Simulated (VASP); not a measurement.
# Si15GeC16 in VASP: settings compared, part 2 of 2

VASP 6.6.1. Earlier steps stand in the parts before.

## 3. Single point, PBE

INCAR

```
SYSTEM = Si15GeC16
ALGO = Normal ; EDIFF = 1E-6
ENCUT = 520 ; GGA = PE
GGA_COMPAT = .False. ; ISIF = 2
ISMEAR = -1 ; ISYM = 0
LASPH = .True. ; LCHARG = .True.
LELF = .True. ; LREAL = Auto
LVHAR = .True. ; LWAVE = .False.
NBANDS = 176 ; NELM = 120
PREC = Accurate ; SIGMA = 0.05
```

KPOINTS

```
Automatic mesh
0
Gamma
  1 1 1
  0.25 0.25 0.25
```

POSCAR

```
Si15GeC16
1.0
    8.7137060000      0.0000000000      0.0000000000
    0.0000000000      8.7137060000      0.0000000000
    0.0000000000      0.0000000000      8.7137060000
Si Ge C
30 2 32
Direct
    0.0007400000      0.9998990000      0.9994690000
    0.0007230000      0.9999180000      0.4994580000
    0.0007190000      0.4999080000      0.9994980000
    0.5007570000      0.9999050000      0.9994980000
    0.5007400000      0.9999300000      0.4994720000
    0.5007310000      0.4999080000      0.9994660000
    0.2506700000      0.2495890000      0.9994040000
    0.2507290000      0.2475780000      0.4992720000
    0.2507150000      0.7501420000      0.9995000000
    0.2507580000      0.7522600000      0.4993670000
    0.7506850000      0.2495990000      0.9994090000
    0.7507260000      0.2475840000      0.4992540000
    0.7507050000      0.7501520000      0.9994720000
    0.7507450000      0.7522600000      0.4993690000
    0.2506900000      0.9998280000      0.2491650000
    0.2507190000      0.9999020000      0.7497150000
    0.2507290000      0.4997100000      0.2471320000
    0.2507590000      0.4998140000      0.7518070000
    0.7506850000      0.9998470000      0.2491610000
    0.7507190000      0.9999190000      0.7497020000
    0.7507290000      0.4997110000      0.2471340000
    0.7507480000      0.4998180000      0.7518150000
    0.0009470000      0.2486140000      0.2481800000
    0.0002350000      0.2485780000      0.7506820000
    0.0002590000      0.7511320000      0.2481290000
    0.0011180000      0.7512390000      0.7507880000
    0.5009740000      0.2486200000      0.2481800000
    0.5002590000      0.2485680000      0.7506790000
    0.5002540000      0.7511300000      0.2481490000
    0.5011420000      0.7512470000      0.7507820000
    0.0009400000      0.5001220000      0.4996470000
    0.5009670000      0.5001020000      0.4996580000
    0.1260780000      0.1244380000      0.1240170000
    0.1253600000      0.1245630000      0.6248740000
    0.1253530000      0.6253010000      0.1241310000
    0.1307050000      0.6297970000      0.6293560000
    0.6260870000      0.1244530000      0.1240230000
    0.6253640000      0.1245720000      0.6248700000
    0.6253610000      0.6253090000      0.1241190000
    0.6307090000      0.6298190000      0.6293580000
    0.3765080000      0.3748810000      0.1240300000
    0.3713760000      0.3706280000      0.6287720000
    0.3758010000      0.8757320000      0.1240370000
    0.3765600000      0.8757100000      0.6248580000
    0.8764990000      0.3748720000      0.1240540000
    0.8713500000      0.3706270000      0.6287760000
    0.8757970000      0.8757550000      0.1240070000
    0.8765580000      0.8756930000      0.6248600000
    0.3765140000      0.1244830000      0.3744480000
    0.3758060000      0.1244450000      0.8753330000
    0.3713550000      0.6292310000      0.3701720000
    0.3765590000      0.6253160000      0.8752410000
    0.8764880000      0.1244770000      0.3744410000
    0.8758000000      0.1244500000      0.8753070000
    0.8713640000      0.6292420000      0.3701680000
    0.8765530000      0.6253000000      0.8752580000
    0.1300830000      0.3706100000      0.3701650000
    0.1252960000      0.3748950000      0.8751930000
    0.1253050000      0.8756260000      0.3744580000
    0.1260980000      0.8758020000      0.8753800000
    0.6300860000      0.3706130000      0.3701650000
    0.6253030000      0.3748970000      0.8751850000
    0.6253010000      0.8756380000      0.3744630000
    0.6260970000      0.8758110000      0.8753700000
```

Potentials or basis: VASP PAW PBE potentials, release 64 (Si, Ge_d, C).

Command:

```console
> cat potpaw_PBE.64/Si/POTCAR potpaw_PBE.64/Ge_d/POTCAR potpaw_PBE.64/C/POTCAR > POTCAR
> mpirun -np 1 vasp_std > vasp.out
```

OUTCAR:

```text
SYSTEM = Si15GeC16
   EDIFF = 1E-6
   ENCUT = 520
   GGA = PE
   ISIF = 2
   ISMEAR = -1
   ISYM = 0
   LASPH = .True.
   LREAL = Auto
   NELM = 120
   PREC = Accurate

 ion  position               nearest neighbor table
   1  0.001  1.000  0.999-  60 1.88  47 1.88  54 1.88  33 1.88  26 3.06  23 3.06  25 3.06  24 3.07
                             7 3.08  15 3.08   9 3.08  16 3.08  19 3.08  11 3.08  13 3.08  20 3.08
   2  0.001  1.000  0.499-  48 1.88  53 1.88  59 1.88  34 1.89  14 3.07  12 3.07   8 3.07  10 3.07
                            24 3.08  23 3.08  26 3.08  25 3.08  20 3.08  16 3.08  15 3.08  19 3.08
   3  0.001  0.500  0.999-  56 1.88  45 1.88  58 1.88  35 1.88  21 3.07  17 3.07  22 3.07  18 3.07
                            25 3.08  23 3.08  26 3.08  24 3.08   9 3.08  13 3.08   7 3.08  11 3.08
   4  0.501  1.000  0.999-  64 1.88  50 1.88  43 1.88  37 1.88  30 3.06  27 3.06  29 3.06  28 3.07
                            19 3.08  11 3.08  13 3.08  15 3.08  20 3.08   7 3.08   9 3.08  16 3.08
   5  0.501  1.000  0.499-  44 1.88  49 1.88  63 1.88  38 1.88  12 3.07  10 3.07   8 3.07  14 3.07
                            28 3.08  27 3.08  30 3.08  29 3.08  20 3.08  19 3.08  16 3.08  15 3.08
   6  0.501  0.500  0.999-  52 1.88  41 1.88  62 1.88  39 1.88  18 3.07  21 3.07  17 3.07  22 3.07
[... 346 lines left out ...]
      6     -15.5918      2.00000
[... 601 lines left out ...]
    149      12.4958      0.00000
    150      12.5121      0.00000
 [bands above 150 left out]

------------------------ aborting loop because EDIFF is reached ----------------------------------------

  FORCE on cell =-STRESS in cart. coord.  units (eV):
  Direction    XX          YY          ZZ          XY          YZ          ZX
  --------------------------------------------------------------------------------------
  -------------------------------------------------------------------------------------
  Total       22.7962830     22.7480269     22.7246710     -0.4886947     -0.4701736     -0.4479898
  in kB       55.2034110     55.0865543     55.0299957     -1.1834217     -1.1385710     -1.0848507
  external PRESSURE =      55.1066537 kB  Pullay stress =       0.0000000 kB

 VOLUME and BASIS-vectors are now :
 -----------------------------------------------------------------------------
  energy-cutoff  :      520.00
  volume of cell :      661.62
      direct lattice vectors                 reciprocal lattice vectors
     8.713706000  0.000000000  0.000000000     0.114761733  0.000000000  0.000000000
     0.000000000  8.713706000  0.000000000     0.000000000  0.114761733  0.000000000
     0.000000000  0.000000000  8.713706000     0.000000000  0.000000000  0.114761733

 POSITION                                       TOTAL-FORCE (eV/Angst)
 -----------------------------------------------------------------------------------
      0.00645      8.71283      8.70908         0.031699      0.038510      0.037739
      0.00630      8.71299      4.35213         0.038836      0.034642      0.040508
      0.00627      4.35605      8.70933         0.038341      0.035701      0.031747
      4.36345      8.71288      8.70933         0.028044      0.036630      0.035111
      4.36330      8.71310      4.35225         0.035461      0.034061      0.038297
      4.36322      4.35605      8.70905         0.035900      0.037490      0.036294
[... 56 lines left out ...]
      5.44869      7.63005      3.26296        -0.037756     -0.035403     -0.039652
      5.45563      7.63156      7.62772        -0.036621     -0.034551     -0.040712
 -----------------------------------------------------------------------------------
    total drift:                               -0.016789     -0.008629      0.001995

  FREE ENERGIE OF THE ION-ELECTRON SYSTEM (eV)
  ---------------------------------------------------
  free  energy   TOTEN  =      -477.1493420048 eV

  energy  without entropy=     -477.1493420046  energy(sigma->0) =     -477.14934200
```

OSZICAR:

```text
N       E                     dE             d eps       ncg     rms          rms(c)
DAV:   1     0.219251250401E+04    0.21925E+04   -0.11087E+05  1728   0.186E+03
DAV:   2    -0.936186123687E+02   -0.22861E+04   -0.20988E+04  1584   0.556E+02
DAV:   3    -0.506913653859E+03   -0.41330E+03   -0.39870E+03  1592   0.160E+02
DAV:   4    -0.535761356082E+03   -0.28848E+02   -0.28549E+02  1760   0.518E+01
DAV:   5    -0.537013584438E+03   -0.12522E+01   -0.12482E+01  1760   0.991E+00    0.496E+01
DAV:   6    -0.478686822375E+03    0.58327E+02   -0.18966E+02  1720   0.267E+01    0.221E+01
DAV:   7    -0.477417088930E+03    0.12697E+01   -0.19939E+01  1984   0.916E+00    0.968E+00
DAV:   8    -0.477175818011E+03    0.24127E+00   -0.15419E+00  2072   0.354E+00    0.282E+00
DAV:   9    -0.477144922832E+03    0.30895E-01   -0.21903E-01  1832   0.117E+00    0.453E-01
DAV:  10    -0.477148260672E+03   -0.33378E-02   -0.17555E-02  1944   0.452E-01    0.272E-01
DAV:  11    -0.477149362100E+03   -0.11014E-02   -0.20678E-03  1640   0.146E-01    0.664E-02
DAV:  12    -0.477149333096E+03    0.29005E-04   -0.26914E-04  2128   0.787E-02    0.336E-02
DAV:  13    -0.477149339439E+03   -0.63431E-05   -0.43801E-05  1888   0.239E-02    0.137E-02
DAV:  14    -0.477149341096E+03   -0.16568E-05   -0.79842E-06  1624   0.113E-02    0.489E-03
DAV:  15    -0.477149342005E+03   -0.90915E-06   -0.20732E-06   968   0.362E-03
   1 F= -.47714934E+03 E0= -.47714934E+03  d E =-.225536E-09
```

stdout:

```text
POSCAR found type information on POSCAR SiGeC
 POSCAR found :  3 types and      64 ions
 scaLAPACK will be used
 LDA part: xc-table for (Slater+PW92), standard interpolation
 POSCAR, INCAR and KPOINTS ok, starting setup
 FFT: planning ... GRIDC
 FFT: planning ... GRID_SOFT
 FFT: planning ... GRID
 WAVECAR not read
 entering main loop
```

Wall time 22 min (1 thread of Oxide Virtual Turin-like, shared host); peak memory 0.81 GiB.

What came out:

```
Free energy            : -477.1493 eV
Pressure               : 5.5 GPa
Largest force          : 0.110 eV/Å
Band gap on the k mesh : 2.46 eV
```

Forces on the atoms (eV/Å):
```
Si   0.032  0.039  0.038
Si   0.039  0.035  0.041
Si   0.038  0.036  0.032
Si   0.028  0.037  0.035
Si   0.035  0.034  0.038
Si   0.036  0.037  0.036
Si   0.040  0.038  0.038
Si   0.011  0.030  0.043
Si   0.038  0.034  0.029
Si   0.050  0.030  0.042
Si   0.038  0.037  0.036
Si   0.012  0.030  0.047
Si   0.040  0.034  0.034
Si   0.053  0.031  0.040
Si   0.037  0.042  0.038
Si   0.037  0.036  0.034
Si   0.012  0.042  0.031
Si   0.048  0.040  0.033
Si   0.037  0.037  0.037
Si   0.037  0.033  0.035
Si   0.011  0.045  0.030
Si   0.050  0.041  0.032
Si   0.054  0.022  0.022
Si   0.036  0.046  0.023
Si   0.032  0.025  0.045
Si   0.044  0.042  0.044
Si   0.047  0.023  0.021
Si   0.031  0.046  0.026
Si   0.034  0.022  0.043
Si   0.037  0.044  0.044
Ge   0.013  0.014  0.018
Ge   0.008  0.019  0.016
C   -0.042 -0.029 -0.032
C   -0.031 -0.034 -0.044
C   -0.032 -0.042 -0.035
C   -0.018 -0.021 -0.021
C   -0.040 -0.029 -0.033
C   -0.029 -0.034 -0.045
C   -0.033 -0.043 -0.034
C   -0.017 -0.025 -0.021
C   -0.045 -0.050 -0.029
C   -0.063 -0.058  0.057
C   -0.044 -0.039 -0.037
C   -0.039 -0.050 -0.035
C   -0.045 -0.048 -0.032
C   -0.060 -0.056  0.053
C   -0.045 -0.042 -0.034
C   -0.041 -0.047 -0.036
C   -0.043 -0.032 -0.050
C   -0.043 -0.031 -0.046
C   -0.058  0.047 -0.052
C   -0.037 -0.036 -0.045
C   -0.039 -0.032 -0.048
C   -0.044 -0.031 -0.042
C   -0.062  0.048 -0.053
C   -0.038 -0.034 -0.047
C    0.059 -0.067 -0.064
C   -0.038 -0.039 -0.037
C   -0.039 -0.034 -0.039
C   -0.037 -0.037 -0.041
C    0.060 -0.065 -0.065
C   -0.037 -0.041 -0.036
C   -0.038 -0.035 -0.040
C   -0.037 -0.035 -0.041
```

Stress tensor (GPa, compression positive):
```
 5.52 -0.12 -0.11
-0.12  5.51 -0.11
-0.11 -0.11  5.50
```

Levels at points of the mesh, in eV from the valence-band top:
```csv
k point,band 136,band 137,band 138,band 139,band 140,band 141
"(0.25, 0.25, 0.25)",-0.38,-0.02,-0.02,2.46,2.47,2.47
```
